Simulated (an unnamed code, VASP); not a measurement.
**Mg2Zn3Te5: VASP beside the unnamed code**

INCAR

```
  ALGO = Normal
  EDIFF = 1E-7
  EDIFFG = -0.01
  ENCUT = 600
  GGA = PE
  GGA_COMPAT = False
  IBRION = 2
  ISIF = 3
  ISMEAR = 0
  KPAR = 4
  LASPH = True
  LCHARG = False
  LREAL = False
  LWAVE = False
  NELM = 120
  NELMIN = 4
  NSW = 100
  PREC = Accurate
  SIGMA = 0.02
```

The input KPOINTS:

```
k-points
0
Gamma
  6 6 6
```

Contents of POSCAR:

```
Mg2Zn3Te5
1.0
    2.2265782000      1.2855155000     18.3038002000
   -2.2265782000      1.2855155000     18.3038002000
    0.0000000000     -2.5710310000     18.3038002000
Mg Zn Te
2 3 5
Direct
    0.3979450000      0.3979450000      0.3979450000
    0.8015040000      0.8015040000      0.8015040000
    0.9975460000      0.9975460000      0.9975460000
    0.2024120000      0.2024120000      0.2024120000
    0.6000090000      0.6000090000      0.6000090000
    0.3465840000      0.3465840000      0.3465840000
    0.7502830000      0.7502830000      0.7502830000
    0.1536370000      0.1536370000      0.1536370000
    0.5512410000      0.5512410000      0.5512410000
    0.9488390000      0.9488390000      0.9488390000
```

Input for the unnamed code:

```yaml
crystal:
  lattice:
    - [2.2265782, 1.2855155, 18.3038002]
    - [-2.2265782, 1.2855155, 18.3038002]
    - [0.0, -2.571031, 18.3038002]
  atoms:
    - { symbol: Mg, position: [0.397945, 0.397945, 0.397945] }
    - { symbol: Mg, position: [0.801504, 0.801504, 0.801504] }
    - { symbol: Zn, position: [0.997546, 0.997546, 0.997546] }
    - { symbol: Zn, position: [0.202412, 0.202412, 0.202412] }
    - { symbol: Zn, position: [0.600009, 0.600009, 0.600009] }
    - { symbol: Te, position: [0.346584, 0.346584, 0.346584] }
    - { symbol: Te, position: [0.750283, 0.750283, 0.750283] }
    - { symbol: Te, position: [0.153637, 0.153637, 0.153637] }
    - { symbol: Te, position: [0.551241, 0.551241, 0.551241] }
    - { symbol: Te, position: [0.948839, 0.948839, 0.948839] }
basis:
  ecutwfc: 420
kpoints:
  mp_grid: { grid: [6, 6, 6] }
hamiltonian:
  xc: pbe
scf:
  occupations: { method: gaussian, width: 0.02 }
output:
  forces: true
  stress: true
  eigenvalues: true
  write_density: true
  write_potential: true
  elf: true
  volumetric_format: npy
relax:
  adjacent_minimum: "off"
  f_tol: 0.01
  max_steps: 80
  cell: { stress_tol: 0.05 }
```

Alike in both runs: task relaxation of cell and atoms; functional PBE; k mesh 6 × 6 × 6; occupations gaussian, width 0.02 eV; no spin polarisation.

|  | VASP | unnamed code |
| --- | --- | --- |
| version | VASP 6.6.1 | unnamed code |
| potentials or method | VASP PAW PBE potentials, release 64 (Mg, Zn, Te) | scalar-relativistic, plane waves, PAW |
| plane-wave cutoff (eV) | 600 | 420 |
| valence electrons in the cell | 70 | 136 |

The unnamed code gave:

* gap on the k mesh at the Fermi level, each at its own relaxed structure (eV): 1.27
* relaxed volume (Å³/atom): 31.43
* relaxed length of the cell vector where the two differ most in proportion (Å): 18.483

Q: Which values does VASP return?

A: gap on the k mesh at the Fermi level, each at its own relaxed structure (eV): 1.26; relaxed volume (Å³/atom): 31.43; relaxed length of the cell vector where the two differ most in proportion (Å): 18.483.

VASP's potentials hold 70 valence electrons a cell and the unnamed code's 136, so a difference there can come from the potentials and not from the codes.

Spin-orbit coupling is off throughout. Noted on VASP's run: the relaxation stopped at its first step, so nothing moved.

Run times:

- unnamed code: 66 s of wall time on 4 threads of an Arm Neoverse V2, started by `dft run input.yaml --threads 4 --pin off --max-ram 8192MiB --backend cpu --events-out ev --progress --plain --runs-dir out`.

Each run was timed once on a host shared with other jobs, which can slow it. The unnamed code's time covers its whole relaxation, of 2 steps. The unnamed code was a development build.
